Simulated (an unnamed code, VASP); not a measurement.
**Al: VASP beside the unnamed code**

POSCAR

```
Al
1.0
    2.9017380145      0.0000000000      0.0000000000
   -1.4508690073      2.5129788357      0.0000000000
    0.0000000000      0.0000000000      8.7612507600
Al
4
Direct
    0.0000000000      0.0000000000      0.0000000000
    0.3333333333      0.6666666667      0.2500000000
    0.0000000000      0.0000000000      0.5000000000
    0.6666666667      0.3333333333      0.7500000000
```

The input INCAR.step1:

```
SYSTEM = Al
PREC = Accurate
ENCUT = 520
ISMEAR = 0
SIGMA = 0.15
LREAL = .FALSE.
LASPH = .TRUE.
NELM = 100
NBANDS = 14
GGA = PE
ALGO = Normal
EDIFF = 1E-4
LWAVE = .TRUE.
LCHARG = .FALSE.
```

File INCAR.step2:

```
SYSTEM = Al
PREC = Accurate
ENCUT = 520
EDIFF = 1E-7
ISMEAR = 0
SIGMA = 0.15
LREAL = .FALSE.
LASPH = .TRUE.
NELM = 100
ALGO = Normal
ISIF = 2
LWAVE = .FALSE.
LCHARG = .TRUE.
METAGGA = R2SCAN
LMIXTAU = .TRUE.
LELF = .TRUE.
LVHAR = .TRUE.
NBANDS = 14
ISTART = 1
```

KPOINTS

```
regular mesh
0
G
  24 24 6
  0 0 0
```

Input for the unnamed code:

```yaml
crystal:
  lattice:
    - [2.9017380145, 0.0, 0.0]
    - [-1.4508690073, 2.5129788357, 0.0]
    - [0.0, 0.0, 8.76125076]
  atoms:
    - { symbol: Al, position: [0.0, 0.0, 0.0] }
    - { symbol: Al, position: [0.3333333333, 0.6666666667, 0.25] }
    - { symbol: Al, position: [0.0, 0.0, 0.5] }
    - { symbol: Al, position: [0.6666666667, 0.3333333333, 0.75] }
basis:
  ecutwfc: 500
kpoints:
  mp_grid: { grid: [24, 24, 6] }
hamiltonian:
  xc: r2scan
scf:
  occupations: { method: gaussian, width: 0.15 }
output:
  forces: true
  stress: true
  eigenvalues: true
```

Alike in both runs: task single point; functional r2SCAN; k mesh 24 × 24 × 6; occupations gaussian, width 0.15 eV; no spin polarisation.

|  | VASP | unnamed code |
| --- | --- | --- |
| version | VASP 6.6.1 | unnamed code |
| potentials or method | VASP PAW PBE potentials, release 64 (Al) | scalar-relativistic, plane waves, PAW |
| plane-wave cutoff (eV) | 520 | 500 |
| valence electrons in the cell | 12 | 12 |

The unnamed code gave:

| Property | Result |
| --- | --- |
| gap on the k mesh at the Fermi level (eV) | none |
| pressure (GPa) | 0.8 |
| traceless stress, the component that is largest in VASP (GPa) | 5.09 |

Estimate VASP's values.

gap on the k mesh at the Fermi level (eV): none; pressure (GPa): 0.4; traceless stress, the component that is largest in VASP (GPa): 5.07.

VASP's potentials were made for PBE, not for r2SCAN. A gap of «none» marks a metal or a gap that the smearing closes.

How long it took:

- unnamed code: 22 s of wall time on 1 thread of an Arm Neoverse V2, started by `dft run input.yaml --threads 1 --pin off --max-ram 2560MiB --backend cpu --events-out ev --progress --plain --runs-dir out`.

Each time is that of a single run on a host shared with other jobs, which can slow it. A time includes anything else that the run computed. The unnamed code was a development build. These times show the scale of the cost.
